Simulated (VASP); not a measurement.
# SnO in VASP: single point with PBE+D3(BJ)

Aim: the single point of SnO with PBE+D3(BJ).

Everything below comes from runs of VASP 6.6.1. Logs are shortened: lines on timing, memory, paths and dates and some standing lists are left out, and cuts for length are marked.

## Step 1: The cell of the first run

The cell holds a slab with vacuum, 8 atoms: a = 4.723 Å, b = 4.723 Å, c = 18.955 Å, α = 90.00°, β = 90.00°, γ = 90.00°.

## Step 2: Single point, PBE+D3(BJ) (layers slid over each other)

The input, INCAR:

```
SYSTEM = SnO
PREC = Accurate
ENCUT = 520
EDIFF = 1E-6
ISMEAR = 0
SIGMA = 0.05
LREAL = .False.
LASPH = .True.
NELM = 120
ALGO = Normal
ISIF = 2
LWAVE = .False.
LCHARG = .False.
LDIPOL = .True.
IDIPOL = 3
DIPOL = 0.5 0.5 0.342
GGA = PE
IVDW = 12
NBANDS = 50
GGA_COMPAT = .False.
NELMDL = -8
```

The input, KPOINTS:

```
Automatic mesh
0
Gamma
  7 7 1
  0 0 0
```

The input, POSCAR:

```
SnO
1.0
    4.7229720650      0.0000000000      0.0000000000
    0.0000000000      4.7229720650      0.0000000000
    0.0000000000      0.0000000000     18.9550005206
Sn O
4 4
Direct
    0.0000000000      0.0000000000      0.2565945659
    0.5000000000      0.5000000000      0.2565945659
   -0.5000000000      0.9000000000      0.4268662711
    0.0000000000      1.4000000000      0.4268662711
    0.0000000000      0.5000000000      0.2757847595
    0.5000000000      0.0000000000      0.2374043723
   -0.5000000000      1.4000000000      0.4460564647
    0.0000000000      0.9000000000      0.4076760774
```

Potentials or basis: VASP PAW PBE potentials, release 64 (Sn_d, O).

Launch:

```bash
> cat potpaw_PBE.64/Sn_d/POTCAR potpaw_PBE.64/O/POTCAR > POTCAR
> mpirun -np 1 vasp_std > vasp.out
```

OUTCAR:

```text
SYSTEM = SnO
   PREC = Accurate
   ENCUT = 520
   EDIFF = 1E-6
   ISMEAR = 0
   LREAL = .False.
   LASPH = .True.
   NELM = 120
   ISIF = 2
   GGA = PE
   IVDW = 12
   NELMDL = -8
 IVDW          = 12

 ion  position               nearest neighbor table
   1  0.000  0.000  0.257-   5 2.39   5 2.39   6 2.39   6 2.39   2 3.34   2 3.34   2 3.34   2 3.34
                             4 3.74
   2  0.500  0.500  0.257-   5 2.39   5 2.39   6 2.39   6 2.39   1 3.34   1 3.34   1 3.34   1 3.34
                             3 3.74
   3  0.500  0.900  0.427-   7 2.39   7 2.39   8 2.39   8 2.39   4 3.34   4 3.34   4 3.34   4 3.34
                             2 3.74
   4  0.000  0.400  0.427-   7 2.39   7 2.39   8 2.39   8 2.39   3 3.34   3 3.34   3 3.34   3 3.34
                             1 3.74
   5  0.000  0.500  0.276-   1 2.39   2 2.39   1 2.39   2 2.39
   6  0.500  0.000  0.237-   1 2.39   2 2.39   2 2.39   1 2.39
   7  0.500  0.400  0.446-   3 2.39   4 2.39   3 2.39   4 2.39
   8  0.000  0.900  0.408-   3 2.39   4 2.39   4 2.39   3 2.39

  LATTYP: Found a simple tetragonal cell.
 ALAT       =     4.7229720650
 C/A-ratio  =     4.0133628274

  Lattice vectors:

 A1 = (   4.7229720650,   0.0000000000,   0.0000000000)
 A2 = (   0.0000000000,   4.7229720650,   0.0000000000)
 A3 = (   0.0000000000,   0.0000000000,  18.9550005206)

Analysis of symmetry for initial positions (statically):
=====================================================================
 Subroutine PRICEL returns:
 Original cell was already a primitive cell.

 Routine SETGRP: Setting up the symmetry group for a
 simple tetragonal supercell.

 Subroutine GETGRP returns: Found  4 space group operations
 (whereof  2 operations were pure point group operations)
 out of a pool of 16 trial point group operations.

The static configuration has the point symmetry C_1h.
 The point group associated with its full space group is C_2h.

Analysis of symmetry for dynamics (positions and initial velocities):
=====================================================================
 Subroutine PRICEL returns:
 Original cell was already a primitive cell.

 Routine SETGRP: Setting up the symmetry group for a
 simple tetragonal supercell.

 Subroutine GETGRP returns: Found  4 space group operations
 (whereof  2 operations were pure point group operations)
 out of a pool of 16 trial point group operations.

The dynamic configuration has the point symmetry C_1h.
 The point group associated with its full space group is C_2h.

 Subroutine INISYM returns: Found  4 space group operations
 (whereof  2 operations are pure point group operations),
 and found     1 'primitive' translations

----------------------------------------------------------------------------------------

                                     Primitive cell

  volume of cell :     422.8191

  direct lattice vectors                    reciprocal lattice vectors
     4.722972065  0.000000000  0.000000000     0.211731085  0.000000000  0.000000000
     0.000000000  4.722972065  0.000000000     0.000000000  0.211731085  0.000000000
     0.000000000  0.000000000 18.955000521     0.000000000  0.000000000  0.052756527

  length of vectors
     4.722972065  4.722972065 18.955000521     0.211731085  0.211731085  0.052756527

  position of ions in fractional coordinates (direct lattice)
     0.000000000  0.000000000  0.256594566
     0.500000000  0.500000000  0.256594566
     0.500000000  0.900000000  0.426866271
     0.000000000  0.400000000  0.426866271
     0.000000000  0.500000000  0.275784759
     0.500000000  0.000000000  0.237404372
     0.500000000  0.400000000  0.446056465
     0.000000000  0.900000000  0.407676077

  ion indices of the primitive-cell ions
   primitive index   ion index
                 1           1
                 2           2
                 3           3
                 4           4
                 5           5
                 6           6
                 7           7
                 8           8

----------------------------------------------------------------------------------------

 KPOINTS: Automatic mesh

Automatic generation of k-mesh.
 Grid dimensions read from file:
 generate k-points for:    7    7    1

 Generating k-lattice:

  Cartesian coordinates                     Fractional coordinates (reciprocal lattice)
     0.030247298  0.000000000  0.000000000     0.142857143  0.000000000  0.000000000
     0.000000000  0.030247298  0.000000000     0.000000000  0.142857143  0.000000000
     0.000000000  0.000000000  0.052756527     0.000000000  0.000000000  1.000000000

  Length of vectors
     0.030247298  0.030247298  0.052756527

  Shift w.r.t. Gamma in fractional coordinates (k-lattice)
     0.000000000  0.000000000  0.000000000

 Subroutine IBZKPT returns following result:
 ===========================================

 Found     16 irreducible k-points:

 Following reciprocal coordinates:
            Coordinates               Weight
  0.000000  0.000000  0.000000      1.000000
  0.142857  0.000000  0.000000      2.000000
  0.000000  0.142857  0.000000      2.000000
  0.285714  0.000000  0.000000      2.000000
  0.000000  0.285714  0.000000      2.000000
  0.428571  0.000000  0.000000      2.000000
[... 8 lines left out ...]
 -0.285714  0.428571  0.000000      4.000000
  0.428571  0.428571  0.000000      4.000000
   k-points           NKPTS =     16   k-points in BZ     NKDIM =     16   number of bands    NBANDS=     50
   number of dos      NEDOS =    301   number of ions     NIONS =      8
   total plane-waves  NPLWV = 186624
   dimension x,y,z NGX =    36 NGY =   36 NGZ =  144
   dimension x,y,z NGXF=    72 NGYF=   72 NGZF=  288
   ions per type =               4   4
   NGX,Y,Z   is equivalent  to a cutoff of  12.67, 12.67, 12.63 a.u.
   NGXF,Y,Z  is equivalent  to a cutoff of  25.34, 25.34, 25.26 a.u.
 SYSTEM =  SnO
   PREC   = accura    normal or accurate (medium, high low for compatibility)
   ISTART =      0    job   : 0-new  1-cont  2-samecut
   ICHARG =      2    charge: 1-file 2-atom 10-const
   ISPIN  =      1    spin polarized calculation?
   LNONCOLLINEAR =      F non collinear calculations
   LSORBIT =      F    spin-orbit coupling
   LASPH  =      T    aspherical Exc in radial PAW
   ENCUT  =  520.0 eV  38.22 Ry    6.18 a.u.   8.78  8.78 35.24*2*pi/ulx,y,z
   NELM   =    120;   NELMIN=  2; NELMDL= -8     # of ELM steps
   EDIFF  = 0.1E-05   stopping-criterion for ELM
   LREAL  =      F    real-space projection
   EDIFFG = 0.1E-04   stopping-criterion for IOM
   NSW    =      0    number of steps for IOM
   IBRION =     -1    ionic relax: 0-MD 1-quasi-New 2-CG
   NFREE  =      0    steps in history (QN), initial steepest desc. (CG)
   ISIF   =      2    stress and relaxation
   ISYM   =      2    0-nonsym 1-usesym 2-fastsym
   POTIM  = 0.5000    time-step for ionic-motion
   TEBEG  =    0.0;   TEEND  =   0.0 temperature during run
   PSTRESS=    0.0 pullay stress
   NELECT =      80.0000    total number of electrons
   NUPDOWN=      -1.0000    fix difference up-down
   EMIN   =  10.00;   EMAX   =-10.00  energy-range for DOS
   EFERMI =   0.00;   METHOD = LEGACY
   ISMEAR =     0;   SIGMA  =   0.05  broadening in eV -4-tet -1-fermi 0-gaus
   EFERMI_NEDOS =   21; number of points for ismear=-14 and -15
   IALGO  =     38    algorithm
   IMIX   =      4    mixing-type and parameters
     AMIX     =   0.40;   BMIX     =  1.00
     AMIX_MAG =   1.60;   BMIX_MAG =  1.00
  volume/ion in A,a.u.               =      52.85       356.67
  Fermi-wavevector in a.u.,A,eV,Ry     =   0.939839  1.776038 12.017981  0.883297
  Thomas-Fermi vector in A             =   2.067191
   LORBIT       =      0    0 simple, 1 ext, 2 COOP (PROOUT), +10 PAW based schemes
   GGA     = PE    functional components
   LHFCALC =     F    Hartree Fock is set to
   AEXX    =    0.0000 exact exchange contribution
   IVDW    =    12    specifies the selected vdW correction
   LEPSILON=     F    determine dielectric tensor
   LRPA    =     F    only Hartree local field effects (RPA)
 non-spin polarized calculation
 Gauss-broadening in eV      SIGMA  =   0.05
  energy-cutoff  :      520.00
  volume of cell :      422.82
 maximum number of plane-waves:     11423
   NGX = 17   NGY = 17   NGZ = 71

 dipolmoment           0.000000      0.000000     -0.000003 electrons x Angstroem

 number of electron      79.9999981 magnetization

 dipolmoment           0.000000      0.000000      0.000001 electrons x Angstroem

 Free energy of the ion-electron system (eV)
  ---------------------------------------------------
  ext. energy  EPLUGINS =         0.00000000
  ---------------------------------------------------
  free energy    TOTEN  =       -40.40521925 eV

  energy without entropy =      -40.40341941  energy(sigma->0) =      -40.40431933

 E-fermi :   0.2408     XC(G=0):  -4.1219

 val. band max:        0.1923022307   @ k =   0.4286   0.4286   0.0000
 cond. band min:       0.2894701439   @ k =   0.4286   0.2857   0.0000
 fundamental gap:      0.0971679132
 Fermi energy:         0.2408414889

 k-point     1 :       0.0000    0.0000    0.0000
  band No.  band energies     occupation
      1     -21.9957      2.00000
      2     -21.9947      2.00000
      3     -21.9644      2.00000
      4     -21.9528      2.00000
      5     -21.8452      2.00000
      6     -21.8362      2.00000
[... 42 lines left out ...]
     49       4.6766      0.00000
     50       4.9409      0.00000

 k-point     2 :       0.1429    0.0000    0.0000
  band No.  band energies     occupation
      1     -21.9704      2.00000
      2     -21.9700      2.00000
      3     -21.9537      2.00000
      4     -21.9436      2.00000
      5     -21.8448      2.00000
      6     -21.8359      2.00000
[... 734 lines left out ...]
 k-point    16 :       0.4286    0.4286    0.0000
  band No.  band energies     occupation
      1     -21.8959      2.00000
      2     -21.8930      2.00000
      3     -21.8562      2.00000
      4     -21.8479      2.00000
      5     -21.8409      2.00000
      6     -21.8317      2.00000
[... 42 lines left out ...]
     49       5.4058      0.00000
     50       5.5471      0.00000

------------------------ aborting loop because EDIFF is reached ----------------------------------------

 vacuum level on the upper side and lower side of the slab       (xc-potential included)        -0.101        -0.103

 Edisp (eV)   -1.22646

 E8    (eV) :    -0.5553

  FORCE on cell =-STRESS in cart. coord.  units (eV):
  Direction    XX          YY          ZZ          XY          YZ          ZX
  --------------------------------------------------------------------------------------
  -------------------------------------------------------------------------------------
  Total       2.39324     0.92226    -2.53828     0.00000     0.66004     0.00000
  in kB       9.06865     3.49471    -9.61825     0.00000     2.50108     0.00000
  external pressure =        0.98 kB  Pullay stress =        0.00 kB

 VOLUME and BASIS-vectors are now :
 -----------------------------------------------------------------------------
  energy-cutoff  :      520.00
  volume of cell :      422.82
      direct lattice vectors                 reciprocal lattice vectors
     4.722972065  0.000000000  0.000000000     0.211731085  0.000000000  0.000000000
     0.000000000  4.722972065  0.000000000     0.000000000  0.211731085  0.000000000
     0.000000000  0.000000000 18.955000521     0.000000000  0.000000000  0.052756527

 POSITION                                       TOTAL-FORCE (eV/Angst)
 -----------------------------------------------------------------------------------
      0.00000      0.00000      4.86375         0.000000     -0.163072      0.167837
      2.36149      2.36149      4.86375         0.000000      0.044007      0.129698
      2.36149      4.25067      8.09125         0.000000     -0.044007     -0.129698
      0.00000      1.88919      8.09125         0.000000      0.163072     -0.167837
      0.00000      2.36149      5.22750         0.000000     -0.327538      0.272213
      2.36149      0.00000      4.50000         0.000000      0.137624      0.190593
      2.36149      1.88919      8.45500         0.000000     -0.137624     -0.190593
      0.00000      4.25067      7.72750         0.000000      0.327538     -0.272213
 -----------------------------------------------------------------------------------
    total drift:                                0.000000      0.000177      0.000476

  FREE ENERGIE OF THE ION-ELECTRON SYSTEM (eV)
  ---------------------------------------------------
  free  energy   TOTEN  =       -41.6316769539 eV

  energy  without entropy=      -41.6298771139  energy(sigma->0) =      -41.63077703

 vacuum level on the upper side and lower side of the slab         3.490         3.489
```

It took 18 min on 1 thread of Oxide Virtual Turin-like, shared host; peak memory 0.54 GiB.

Results:

```
Free energy                : -41.6317 eV
Largest force              : 0.426 eV/Å
Band gap on the k mesh     : 0.10 eV (least direct gap 0.17 eV)
Dispersion energy per atom : -0.153 eV
```

Forces on the atoms (eV/Å):
```
Sn   0.000 -0.163  0.168
Sn   0.000  0.044  0.130
Sn   0.000 -0.044 -0.130
Sn   0.000  0.163 -0.168
O    0.000 -0.328  0.272
O    0.000  0.138  0.191
O    0.000 -0.138 -0.191
O    0.000  0.328 -0.272
```

Levels at points of the mesh, in eV from the valence-band top:
```tsv
k point	band 36	band 37	band 38	band 39	band 40	band 41	band 42	band 43	band 44	band 45
(0.00, 0.00, 0.00)	-4.07	-4.03	-3.51	-2.98	-2.46	0.66	1.29	2.15	2.44	3.06
```

Caveat: the cell differs from its parent crystal (layers slid over each other); semilocal functionals underestimate gaps, and a narrow one can read as zero; spin-orbit coupling is left out, which moves the levels of the heavy elements.
